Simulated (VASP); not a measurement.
Write the native input for VASP 6.6.1 that does the following.

```
Task                   : single point
Functional             : r2SCAN
Dispersion             : D3(BJ)
Potentials or basis    : VASP PAW PBE potentials, release 64 (Te, Pb_d)
Cutoff                 : 550 eV
k mesh                 : 10 × 10 × 10
Occupations            : gaussian, width 0.05 eV
Spin                   : no spin polarisation
Dipole correction      : no
Further INCAR settings : ALGO = Normal; EDIFF = 1e-06; NBANDS = 17
```

Crystal: TePb.

```xyz
2
Lattice="0.0000 3.2456 3.2456 3.2456 0.0000 3.2456 3.2456 3.2456 0.0000" Properties=species:S:1:pos:R:3 pbc="T T T"
Te    3.2456    3.2456    3.2456
Pb    0.0000    0.0000    0.0000
```

The input as run:

POSCAR

```
TePb
1.0
    0.0000000000      3.2456289149      3.2456289149
    3.2456289149      0.0000000000      3.2456289149
    3.2456289149      3.2456289149      0.0000000000
Te Pb
1 1
Direct
    0.5000000000      0.5000000000      0.5000000000
    0.0000000000      0.0000000000      0.0000000000
```

INCAR.step1

```
PREC = Accurate
ENCUT = 550
ISMEAR = 0
SIGMA = 0.05
LREAL = F
LASPH = T
NELM = 120
NBANDS = 17
GGA = PE
ALGO = Normal
EDIFF = 1E-5
LWAVE = T
LCHARG = F
GGA_COMPAT = F
```

INCAR.step2

```
PREC = Accurate
ENCUT = 550
EDIFF = 1E-6
ISMEAR = 0
SIGMA = 0.05
LREAL = F
LASPH = T
NELM = 120
ALGO = Normal
ISIF = 2
LWAVE = F
LCHARG = T
METAGGA = R2SCAN
LMIXTAU = T
IVDW = 12
VDW_S6 = 1.0
VDW_S8 = 0.78981345
VDW_A1 = 0.49484001
VDW_A2 = 5.73083694
LELF = T
LVHAR = T
NBANDS = 17
ISTART = 1
GGA_COMPAT = F
```

KPOINTS

```
Automatic mesh
0
Gamma
  10 10 10
```

Potentials or basis: VASP PAW PBE potentials, release 64 (Te, Pb_d).

Run with:

```console
$ cat potpaw_PBE.64/Te/POTCAR potpaw_PBE.64/Pb_d/POTCAR > POTCAR
$ cp INCAR.step1 INCAR
$ mpirun -np 1 vasp_std > vasp.out
$ cp INCAR.step2 INCAR
$ mpirun -np 1 vasp_std > vasp.out
```

It gave:

```yaml
Pressure: 0.0 GPa
Band_gap_on_the_k_mesh: 1.05 eV
Dispersion_energy_per_atom: -0.186 eV
```

Caveat: the PAW data sets were made with another functional, which shifts forces and pressure a little; spin-orbit coupling is left out, which moves the levels of the heavy elements.

Run time: 2.2 min on 1 thread of Intel Xeon 8481C, on a shared host, peak memory 0.26 GiB.
